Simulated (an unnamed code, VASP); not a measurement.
## Sn3As2 in VASP and in the unnamed code

```xyz
5
Lattice="4.5699 0.0000 0.0000 0.0000 4.5699 0.0000 0.0000 0.0000 7.2951" Properties=species:S:1:pos:R:3 pbc="T T T"
Sn    2.2850    0.0000    7.1044
Sn    0.0000    2.2850    7.1044
Sn    0.0000    0.0000    2.5042
As    0.0000    0.0000    5.2845
As    2.2850    2.2850    1.8572
```

Change from the starting cell: species swapped into the Cu3Te2 type (P4mm, No. 99).

Alike in both runs: functional PBE; k mesh 4 × 4 × 3; occupations gaussian, width 0.2 eV; no spin polarisation.

The unnamed code relaxed the structure, and its values are those at the end. VASP's run is a single point on that final structure, the one shown.

|  | VASP | unnamed code |
| --- | --- | --- |
| version | VASP 6.6.1 | unnamed code |
| potentials or method | VASP PAW PBE potentials, release 64 (Sn_d, As) | scalar-relativistic, plane waves, PAW |
| plane-wave cutoff (eV) | 500 | 420 |
| valence electrons in the cell | 52 | 72 |

The unnamed code gave:

```
gap on the k mesh at the Fermi level (eV) : none
pressure (GPa)                            : 0.3
rms of the force components (eV/Å)        : 0.007
```

**Question.** Estimate VASP's values.

**Answer.** gap on the k mesh at the Fermi level (eV): none; pressure (GPa): 0.3; rms of the force components (eV/Å): 0.005.

A gap of «none» marks a metal or a gap that the smearing closes. The functional is the same, so the differences come from potentials, cutoffs and numerics. VASP's potentials hold 52 valence electrons a cell and the unnamed code's 72, so a difference there can come from the potentials and not from the codes.

Run times:

- unnamed code: 25 s of wall time on 1 thread of an Intel Xeon 6975P-C (Granite Rapids), started by `dft run input.yaml --threads 1 --pin off --max-ram 2560MiB --backend cpu --events-out ev --progress --plain --runs-dir out`.

Each run was timed once on a host shared with other jobs, which can slow it. The unnamed code's time covers its whole relaxation, of 7 steps. The unnamed code was a development build. These times show the scale of the cost.
